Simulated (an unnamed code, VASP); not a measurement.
# One calculation of Sn3Se, two programs

```
Sn Se
1.0
     0.00000    3.65819    3.65819
     3.65819    0.00000    3.65819
     3.65819    3.65819    0.00000
Sn Se
3 1
Direct
  0.25000 0.25000 0.25000
  0.75000 0.75000 0.75000
  0.50000 0.50000 0.50000
  0.95387 0.04613 0.04613
```

Alike in both runs: task single point; functional PBEsol; k mesh 12 × 12 × 12; occupations gaussian, width 0.15 eV; no spin polarisation.

|  | VASP | unnamed code |
| --- | --- | --- |
| version | VASP 6.6.1 | unnamed code |
| potentials or method | VASP PAW PBE potentials, release 64 (Sn_d, Se) | scalar-relativistic, plane waves, PAW |
| plane-wave cutoff (eV) | 520 | 420 |
| valence electrons in the cell | 48 | 58 |

|  | VASP | unnamed code | unnamed code less VASP |
| --- | --- | --- | --- |
| gap on the k mesh at the Fermi level (eV) | none | none | - |
| pressure (GPa) | 1.1 | 1.1 | +0.01 |
| traceless stress, the component that is largest in VASP (GPa) | -0.38 | -0.37 | +0.003 |
| rms of the force components (eV/Å) | 0.168 | 0.166 | -0.0013 |

VASP's potentials were made for PBE, not for PBEsol. Atom by atom the forces differ by 0.002 eV/Å (rms over components). A gap of «none» marks a metal or a gap that the smearing closes. VASP's potentials hold 48 valence electrons a cell and the unnamed code's 58, so a difference there can come from the potentials and not from the codes.

Run times:

- unnamed code: 23 s of wall time on 1 thread of an Intel Xeon 6975P-C (Granite Rapids), started by `dft run input.yaml --threads 1 --pin off --max-ram 2560MiB --backend cpu --events-out ev --progress --plain --runs-dir out`.

Each run was timed once on a shared host, so it is rough. A run may also have computed things that aren't shown. The unnamed code was a development build.
